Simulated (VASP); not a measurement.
# Al5TlCl2 (P4mm) in VASP: notebook, part 2 of 2

VASP 6.6.1. Earlier steps stand in the parts before.

## Step 3: Single point, PBE

This run uses another cell than the first one, of 24.78 Å³/atom.

INCAR reads:

```
SYSTEM = Al5TlCl2
PREC = Accurate ; ENCUT = 520
EDIFF = 1E-7 ; ISMEAR = 0
SIGMA = 0.1 ; LREAL = .FALSE.
LASPH = .TRUE. ; NELM = 80
ALGO = Normal ; ISIF = 2
LWAVE = .FALSE. ; LCHARG = .FALSE.
GGA = PE ; NBANDS = 31
```

KPOINTS reads:

```
Automatic mesh
0
G
  4 4 4
  0 0 0
```

POSCAR reads:

```
Al5TlCl2
1.0
    5.9689369300      0.0000000000      0.0000000000
    0.0000000000      5.9689369300      0.0000000000
    0.0000000000      0.0000000000      5.5636625900
Al Tl Cl
5 1 2
Direct
    0.8031046800      0.8031046800      0.6886940300
    0.1968953200      0.1968953200      0.6886940300
    0.1968953200      0.8031046800      0.6886940300
    0.8031046800      0.1968953200      0.6886940300
    0.5000000000      0.5000000000      0.4464688600
    0.5000000000      0.5000000000      0.8618489300
    0.5000000000      0.0000000000      0.6736561700
    0.0000000000      0.5000000000      0.6736561700
```

Potentials or basis: VASP PAW PBE potentials, release 64 (Al, Tl_d, Cl).

The run is started by

```
$ cat potpaw_PBE.64/Al/POTCAR potpaw_PBE.64/Tl_d/POTCAR potpaw_PBE.64/Cl/POTCAR > POTCAR
$ mpirun -np 1 vasp_std > vasp.out
```

OUTCAR:

```text
SYSTEM = Al5TlCl2
   PREC = Accurate
   ENCUT = 520
   EDIFF = 1E-7
   ISMEAR = 0
   LREAL = .FALSE.
   LASPH = .TRUE.
   NELM = 80
   ISIF = 2
   GGA = PE

 ion  position               nearest neighbor table
   1  0.803  0.803  0.689-   7 2.16   8 2.16   3 2.35   4 2.35   6 2.73   5 2.89   2 3.32
   2  0.197  0.197  0.689-   7 2.16   8 2.16   3 2.35   4 2.35   6 2.73   5 2.89   1 3.32
   3  0.197  0.803  0.689-   7 2.16   8 2.16   1 2.35   2 2.35   6 2.73   5 2.89   4 3.32
   4  0.803  0.197  0.689-   7 2.16   8 2.16   1 2.35   2 2.35   6 2.73   5 2.89   3 3.32
   5  0.500  0.500  0.446-   6 2.31   2 2.89   3 2.89   4 2.89   1 2.89   6 3.25
   6  0.500  0.500  0.862-   5 2.31   2 2.73   3 2.73   4 2.73   1 2.73   7 3.16   8 3.16   7 3.16
                             8 3.16   5 3.25
   7  0.500  0.000  0.674-   1 2.16   2 2.16   3 2.16   4 2.16   6 3.16   6 3.16
[... 820 lines left out ...]

 VOLUME and BASIS-vectors are now :
 -----------------------------------------------------------------------------
  energy-cutoff  :      520.00
  volume of cell :      198.22
      direct lattice vectors                 reciprocal lattice vectors
     5.968936930  0.000000000  0.000000000     0.167534020  0.000000000  0.000000000
     0.000000000  5.968936930  0.000000000     0.000000000  0.167534020  0.000000000
     0.000000000  0.000000000  5.563662590     0.000000000  0.000000000  0.179737715

 POSITION                                       TOTAL-FORCE (eV/Angst)
 -----------------------------------------------------------------------------------
      4.79368      4.79368      3.83166        -0.533038     -0.533038     -0.080914
      1.17526      1.17526      3.83166         0.533038      0.533038     -0.080914
      1.17526      4.79368      3.83166         0.533038     -0.533038     -0.080914
      4.79368      1.17526      3.83166        -0.533038      0.533038     -0.080914
      2.98447      2.98447      2.48400         0.000000      0.000000     -3.888977
      2.98447      2.98447      4.79504        -0.000000      0.000000      5.520183
      2.98447      0.00000      3.74800         0.000000      0.000000     -0.653774
      0.00000      2.98447      3.74800         0.000000      0.000000     -0.653774
 -----------------------------------------------------------------------------------
    total drift:                                0.000000      0.000000     -0.000284

  FREE ENERGIE OF THE ION-ELECTRON SYSTEM (eV)
  ---------------------------------------------------
  free  energy   TOTEN  =       -13.2754284235 eV

  energy  without entropy=      -13.2458408135  energy(sigma->0) =      -13.26063462
```

OSZICAR:

```text
N       E                     dE             d eps       ncg     rms          rms(c)
DAV:   1     0.224697654159E+03    0.22470E+03   -0.17729E+04  1116   0.113E+03
DAV:   2     0.571413639444E+01   -0.21898E+03   -0.21092E+03  1390   0.222E+02
DAV:   3    -0.142552280290E+02   -0.19969E+02   -0.19647E+02  1378   0.612E+01
DAV:   4    -0.148179193633E+02   -0.56269E+00   -0.56144E+00  1387   0.114E+01
DAV:   5    -0.148337638475E+02   -0.15844E-01   -0.15842E-01  1443   0.198E+00    0.290E+01
DAV:   6    -0.134942199933E+02    0.13395E+01   -0.23528E+00  1306   0.713E+00    0.168E+01
DAV:   7    -0.133015062335E+02    0.19271E+00   -0.18196E+00  1355   0.468E+00    0.179E+00
DAV:   8    -0.132883132750E+02    0.13193E-01   -0.58870E-01  1242   0.242E+00    0.194E+00
DAV:   9    -0.132723512848E+02    0.15962E-01   -0.67349E-02  1249   0.852E-01    0.461E-01
DAV:  10    -0.132744709557E+02   -0.21197E-02   -0.69789E-03  1354   0.310E-01    0.154E-01
DAV:  11    -0.132754581991E+02   -0.98724E-03   -0.54800E-03  1321   0.257E-01    0.839E-02
DAV:  12    -0.132752758121E+02    0.18239E-03   -0.10525E-03  1284   0.110E-01    0.196E-02
DAV:  13    -0.132754251821E+02   -0.14937E-03   -0.25061E-04  1214   0.552E-02    0.227E-02
DAV:  14    -0.132754265524E+02   -0.13703E-05   -0.90438E-06  1416   0.120E-02    0.599E-03
DAV:  15    -0.132754281455E+02   -0.15930E-05   -0.32738E-06  1235   0.738E-03    0.256E-03
DAV:  16    -0.132754283867E+02   -0.24118E-06   -0.53689E-07  1218   0.327E-03    0.373E-03
DAV:  17    -0.132754284235E+02   -0.36809E-07   -0.81968E-08   960   0.125E-03
   1 F= -.13275428E+02 E0= -.13260635E+02  d E =-.295876E-01
```

stdout:

```text
POSCAR found type information on POSCAR AlTlCl
 POSCAR found :  3 types and       8 ions
 scaLAPACK will be used
 LDA part: xc-table for (Slater+PW92), standard interpolation
 POSCAR, INCAR and KPOINTS ok, starting setup
 FFT: planning ... GRIDC
 FFT: planning ... GRID_SOFT
 FFT: planning ... GRID
 WAVECAR not read
 entering main loop
```

It took 1.9 min on 1 thread of Intel Xeon Platinum 8488C (Sapphire Rapids), shared host; peak memory 0.35 GiB.

Results:

| Item | Value |
| --- | --- |
| Free energy | -13.2754 eV |
| Pressure | 25.7 GPa |
| Largest force | 5.520 eV/Å |
| Band gap on the k mesh | zero (bands 21 and 22 overlap by 1.15 eV) |

Forces on the atoms (eV/Å):
```
Al  -0.533 -0.533 -0.081
Al   0.533  0.533 -0.081
Al   0.533 -0.533 -0.081
Al  -0.533  0.533 -0.081
Al   0.000  0.000 -3.889
Tl   0.000  0.000  5.520
Cl   0.000  0.000 -0.654
Cl   0.000  0.000 -0.654
```

Caveat: the stress differs along the axes, from 5 to 36 GPa; spin-orbit coupling is left out, which moves the levels of the heavy elements; forces of over 1 eV/Å act on the atoms, so gaps and moduli don't describe the material at rest.
